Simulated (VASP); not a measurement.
# TaS2 in VASP: single point with PBE+D3(BJ)

Aim: the single point of TaS2 with PBE+D3(BJ).

Program: VASP 6.6.1. These are calculated values, not measurements. Logs are shortened: lines on timing, memory, paths and dates and some standing lists are left out, and cuts for length are marked.

## (1) The cell of the first run

The cell holds a slab with vacuum, 3 atoms: a = 3.343 Å, b = 3.343 Å, c = 21.320 Å, α = 90.00°, β = 90.00°, γ = 120.00°.

## (2) Single point, PBE+D3(BJ)

INCAR reads:

```
SYSTEM = TaS2
PREC = Accurate ; ENCUT = 400
EDIFF = 1E-6 ; ISMEAR = 0
SIGMA = 0.04 ; LREAL = .FALSE.
LASPH = .TRUE. ; NELM = 120
ALGO = Normal ; ISIF = 2
LWAVE = .FALSE. ; LCHARG = .FALSE.
LDIPOL = .TRUE. ; IDIPOL = 3
DIPOL = 0.5 0.5 0.425 ; GGA = PE
IVDW = 12 ; NBANDS = 18
GGA_COMPAT = .FALSE. ; NELMDL = -8
```

KPOINTS reads:

```
Automatic mesh
0
G
  12 12 1
  0 0 0
```

POSCAR reads:

```
TaS2
1.0
    3.3434424891      0.0000000000      0.0000000000
   -1.6717212445      2.8955061317      0.0000000000
    0.0000000000      0.0000000000     21.3200000000
S Ta
2 1
Direct
    0.6666666667      0.3333333333      0.3523835314
    0.6666666667      0.3333333333      0.4983623370
    0.3333333333      0.6666666667      0.4254231737
```

Potentials or basis: VASP PAW PBE potentials, release 64 (S, Ta_pv).

Started as:

```sh
$ cat potpaw_PBE.64/S/POTCAR potpaw_PBE.64/Ta_pv/POTCAR > POTCAR
$ mpirun -np 1 vasp_std > vasp.out
```

OUTCAR:

```text
SYSTEM = TaS2
   PREC = Accurate
   ENCUT = 400
   EDIFF = 1E-6
   ISMEAR = 0
   LREAL = .FALSE.
   LASPH = .TRUE.
   NELM = 120
   ISIF = 2
   GGA = PE
   IVDW = 12
   NELMDL = -8
 IVDW          = 12

 ion  position               nearest neighbor table
   1  0.667  0.333  0.352-   3 2.48   3 2.48   3 2.48
   2  0.667  0.333  0.498-   3 2.48   3 2.48   3 2.48
   3  0.333  0.667  0.425-   2 2.48   2 2.48   2 2.48   1 2.48   1 2.48   1 2.48

  LATTYP: Found a hexagonal cell.
 ALAT       =     3.3434424891
 C/A-ratio  =     6.3766612016

  Lattice vectors:

 A1 = (   3.3434424891,   0.0000000000,   0.0000000000)
 A2 = (  -1.6717212445,   2.8955061317,   0.0000000000)
 A3 = (   0.0000000000,   0.0000000000,  21.3200000000)

Analysis of symmetry for initial positions (statically):
=====================================================================
 Subroutine PRICEL returns:
 Original cell was already a primitive cell.

 Routine SETGRP: Setting up the symmetry group for a
 hexagonal supercell.

 Subroutine GETGRP returns: Found  6 space group operations
 (whereof  6 operations were pure point group operations)
 out of a pool of 24 trial point group operations.

The static configuration has the point symmetry C_3v.

Analysis of symmetry for dynamics (positions and initial velocities):
=====================================================================
 Subroutine PRICEL returns:
 Original cell was already a primitive cell.

 Routine SETGRP: Setting up the symmetry group for a
 hexagonal supercell.

 Subroutine GETGRP returns: Found  6 space group operations
 (whereof  6 operations were pure point group operations)
 out of a pool of 24 trial point group operations.

The dynamic configuration has the point symmetry C_3v.

 Subroutine INISYM returns: Found  6 space group operations
 (whereof  6 operations are pure point group operations),
 and found     1 'primitive' translations

----------------------------------------------------------------------------------------

                                     Primitive cell

  volume of cell :     206.3980

  direct lattice vectors                    reciprocal lattice vectors
     3.343442489  0.000000000  0.000000000     0.299092927  0.172681382  0.000000000
    -1.671721245  2.895506132  0.000000000     0.000000000  0.345362764  0.000000000
     0.000000000  0.000000000 21.320000000     0.000000000  0.000000000  0.046904315

  length of vectors
     3.343442489  3.343442489 21.320000000     0.345362764  0.345362764  0.046904315

  position of ions in fractional coordinates (direct lattice)
     0.666666667  0.333333333  0.352383531
     0.666666667  0.333333333  0.498362337
     0.333333333  0.666666667  0.425423174

  ion indices of the primitive-cell ions
   primitive index   ion index
                 1           1
                 2           2
                 3           3

----------------------------------------------------------------------------------------

 KPOINTS: Automatic mesh

Automatic generation of k-mesh.
 Grid dimensions read from file:
 generate k-points for:   12   12    1

 Generating k-lattice:

  Cartesian coordinates                     Fractional coordinates (reciprocal lattice)
     0.024924411  0.014390115  0.000000000     0.083333333  0.000000000  0.000000000
     0.000000000  0.028780230  0.000000000     0.000000000  0.083333333  0.000000000
     0.000000000  0.000000000  0.046904315     0.000000000  0.000000000  1.000000000

  Length of vectors
     0.028780230  0.028780230  0.046904315

  Shift w.r.t. Gamma in fractional coordinates (k-lattice)
     0.000000000  0.000000000  0.000000000

 Subroutine IBZKPT returns following result:
 ===========================================

 Found     19 irreducible k-points:

 Following reciprocal coordinates:
            Coordinates               Weight
  0.000000  0.000000  0.000000      1.000000
  0.083333  0.000000  0.000000      6.000000
  0.166667  0.000000  0.000000      6.000000
  0.250000  0.000000  0.000000      6.000000
  0.333333  0.000000  0.000000      6.000000
  0.416667  0.000000  0.000000      6.000000
[... 11 lines left out ...]
  0.333333  0.250000  0.000000     12.000000
  0.333333  0.333333  0.000000      2.000000
   k-points           NKPTS =     19   k-points in BZ     NKDIM =     19   number of bands    NBANDS=     18
   number of dos      NEDOS =    301   number of ions     NIONS =      3
   total plane-waves  NPLWV =  80640
   dimension x,y,z NGX =    24 NGY =   24 NGZ =  140
   dimension x,y,z NGXF=    48 NGYF=   48 NGZF=  280
   ions per type =               2   1
   NGX,Y,Z   is equivalent  to a cutoff of  11.93, 11.93, 10.92 a.u.
   NGXF,Y,Z  is equivalent  to a cutoff of  23.87, 23.87, 21.83 a.u.
 SYSTEM =  TaS2
   PREC   = accura    normal or accurate (medium, high low for compatibility)
   ISTART =      0    job   : 0-new  1-cont  2-samecut
   ICHARG =      2    charge: 1-file 2-atom 10-const
   ISPIN  =      1    spin polarized calculation?
   LNONCOLLINEAR =      F non collinear calculations
   LSORBIT =      F    spin-orbit coupling
   LASPH  =      T    aspherical Exc in radial PAW
   ENCUT  =  400.0 eV  29.40 Ry    5.42 a.u.   5.45  5.45 34.77*2*pi/ulx,y,z
   NELM   =    120;   NELMIN=  2; NELMDL= -8     # of ELM steps
   EDIFF  = 0.1E-05   stopping-criterion for ELM
   LREAL  =      F    real-space projection
   EDIFFG = 0.1E-04   stopping-criterion for IOM
   NSW    =      0    number of steps for IOM
   IBRION =     -1    ionic relax: 0-MD 1-quasi-New 2-CG
   NFREE  =      0    steps in history (QN), initial steepest desc. (CG)
   ISIF   =      2    stress and relaxation
   ISYM   =      2    0-nonsym 1-usesym 2-fastsym
   POTIM  = 0.5000    time-step for ionic-motion
   TEBEG  =    0.0;   TEEND  =   0.0 temperature during run
   PSTRESS=    0.0 pullay stress
   NELECT =      23.0000    total number of electrons
   NUPDOWN=      -1.0000    fix difference up-down
   EMIN   =  10.00;   EMAX   =-10.00  energy-range for DOS
   EFERMI =   0.00;   METHOD = LEGACY
   ISMEAR =     0;   SIGMA  =   0.04  broadening in eV -4-tet -1-fermi 0-gaus
   EFERMI_NEDOS =   21; number of points for ismear=-14 and -15
   IALGO  =     38    algorithm
   IMIX   =      4    mixing-type and parameters
     AMIX     =   0.40;   BMIX     =  1.00
     AMIX_MAG =   1.60;   BMIX_MAG =  1.00
  volume/ion in A,a.u.               =      68.80       464.28
  Fermi-wavevector in a.u.,A,eV,Ry     =   0.787799  1.488725  8.444153  0.620628
  Thomas-Fermi vector in A             =   1.892612
   LORBIT       =      0    0 simple, 1 ext, 2 COOP (PROOUT), +10 PAW based schemes
   GGA     = PE    functional components
   LHFCALC =     F    Hartree Fock is set to
   AEXX    =    0.0000 exact exchange contribution
   IVDW    =    12    specifies the selected vdW correction
   LEPSILON=     F    determine dielectric tensor
   LRPA    =     F    only Hartree local field effects (RPA)
 non-spin polarized calculation
 Gauss-broadening in eV      SIGMA  =   0.04
  energy-cutoff  :      400.00
  volume of cell :      206.40
 maximum number of plane-waves:      3817
 NGX is ok and might be reduce to    24
   NGX = 11   NGY = 11   NGZ = 69

 dipolmoment           0.000000      0.000000      0.000058 electrons x Angstroem

 number of electron      22.9999995 magnetization

 dipolmoment           0.000000      0.000000     -0.000270 electrons x Angstroem

 Free energy of the ion-electron system (eV)
  ---------------------------------------------------
  ext. energy  EPLUGINS =         0.00000000
  ---------------------------------------------------
  free energy    TOTEN  =       -23.21609743 eV

  energy without entropy =      -23.21411078  energy(sigma->0) =      -23.21510410

 E-fermi :  -2.9192     XC(G=0):  -3.4341

 val. band max:       -2.9735396164   @ k =   0.1667   0.1667   0.0000
 cond. band min:      -2.8932761458   @ k =   0.3333   0.1667   0.0000
 fundamental gap:      0.0802634706
 Fermi energy:        -2.9192058363

 k-point     1 :       0.0000    0.0000    0.0000
  band No.  band energies     occupation
      1     -37.4942      2.00000
      2     -37.3915      2.00000
      3     -37.3915      2.00000
      4     -16.9365      2.00000
      5     -15.3659      2.00000
      6      -8.4814      2.00000
[... 10 lines left out ...]
     17       1.6509      0.00000
     18       2.7179      0.00000

 k-point     2 :       0.0833    0.0000    0.0000
  band No.  band energies     occupation
      1     -37.4905      2.00000
      2     -37.4112      2.00000
      3     -37.3960      2.00000
      4     -16.8403      2.00000
      5     -15.3377      2.00000
      6      -8.3645      2.00000
[... 10 lines left out ...]
     17       2.0925      0.00000
     18       2.8445      0.00000

 k-point     3 :       0.1667    0.0000    0.0000
  band No.  band energies     occupation
      1     -37.4804      2.00000
      2     -37.4648      2.00000
      3     -37.4083      2.00000
      4     -16.5686      2.00000
      5     -15.2581      2.00000
      6      -8.0466      2.00000
[... 10 lines left out ...]
     17       2.8893      0.00000
     18       3.2064      0.00000

 k-point     4 :       0.2500    0.0000    0.0000
  band No.  band energies     occupation
      1     -37.5370      2.00000
      2     -37.4667      2.00000
      3     -37.4252      2.00000
      4     -16.1719      2.00000
      5     -15.1427      2.00000
      6      -7.7187      2.00000
[... 270 lines left out ...]
      4     -15.2611      2.00000
      5     -14.8653      2.00000
      6      -7.9376      2.00000
[... 10 lines left out ...]
     17       4.1755      0.00000
     18       5.1414      0.00000

 k-point    18 :       0.3333    0.2500    0.0000
  band No.  band energies     occupation
      1     -37.6296      2.00000
      2     -37.5413      2.00000
      3     -37.4339      2.00000
      4     -15.0728      2.00000
      5     -14.8043      2.00000
      6      -7.8894      2.00000
[... 10 lines left out ...]
     17       3.7759      0.00000
     18       4.9451      0.00000

 k-point    19 :       0.3333    0.3333    0.0000
  band No.  band energies     occupation
      1     -37.6086      2.00000
      2     -37.5743      2.00000
      3     -37.4321      2.00000
      4     -15.0046      2.00000
      5     -14.7785      2.00000
      6      -7.8596      2.00000
[... 10 lines left out ...]
     17       4.1359      0.00000
     18       4.2622      0.00000

------------------------ aborting loop because EDIFF is reached ----------------------------------------

 vacuum level on the upper side and lower side of the slab       (xc-potential included)        -0.172        -0.167

 Edisp (eV)   -0.85045

 E8    (eV) :    -0.3875

  FORCE on cell =-STRESS in cart. coord.  units (eV):
  Direction    XX          YY          ZZ          XY          YZ          ZX
  --------------------------------------------------------------------------------------
  -------------------------------------------------------------------------------------
  Total      -0.90787    -0.90787     0.06857    -0.00000     0.00000    -0.00000
  in kB      -7.04739    -7.04739     0.53229    -0.00000     0.00000    -0.00000
  external pressure =       -4.52 kB  Pullay stress =        0.00 kB

 VOLUME and BASIS-vectors are now :
 -----------------------------------------------------------------------------
  energy-cutoff  :      400.00
  volume of cell :      206.40
      direct lattice vectors                 reciprocal lattice vectors
     3.343442489  0.000000000  0.000000000     0.299092927  0.172681382  0.000000000
    -1.671721245  2.895506132  0.000000000     0.000000000  0.345362764  0.000000000
     0.000000000  0.000000000 21.320000000     0.000000000  0.000000000  0.046904315

 POSITION                                       TOTAL-FORCE (eV/Angst)
 -----------------------------------------------------------------------------------
      1.67172      0.96517      7.51282        -0.000000      0.000000     -0.018873
      1.67172      0.96517     10.62509         0.000000     -0.000000      0.043195
     -0.00000      1.93034      9.07002         0.000000     -0.000000     -0.024321
 -----------------------------------------------------------------------------------
    total drift:                               -0.000000      0.000000      0.000433

  FREE ENERGIE OF THE ION-ELECTRON SYSTEM (eV)
  ---------------------------------------------------
  free  energy   TOTEN  =       -24.0665487325 eV

  energy  without entropy=      -24.0645620809  energy(sigma->0) =      -24.06555541

 vacuum level on the upper side and lower side of the slab         2.867         2.871
```

Run time: 78 s. Hardware: 1 thread of Intel Xeon 8481C, shared host; peak memory 0.28 GiB.

What came out:

```
Free energy                : -24.0665 eV
Largest force              : 0.043 eV/Å
Band gap on the k mesh     : zero (an odd number of electrons rules out a gap without spin polarisation)
Dispersion energy per atom : -0.283 eV
```

Forces in eV/Å, atoms in the order of the input:
```
S    0.000  0.000 -0.019
S    0.000  0.000  0.043
Ta   0.000  0.000 -0.024
```

Levels at points of the mesh, in eV from the Fermi level:
| k point | band 9 | band 10 | band 11 | band 12 | band 13 | band 14 |
| --- | --- | --- | --- | --- | --- | --- |
| (0.00, 0.00, 0.00) | -1.51 | -1.35 | -1.35 | 1.05 | 3.22 | 3.22 |
| (0.50, 0.00, 0.00) | -2.93 | -1.54 | -1.31 | -0.27 | 3.55 | 3.91 |

Caveat: spin-orbit coupling is left out, which moves the levels of the heavy elements; an odd number of electrons without spin polarisation forces a metal; a magnetic or distorted state may lie lower.

The gap in the log of VASP goes by the Fermi energy; the results here count the filled bands.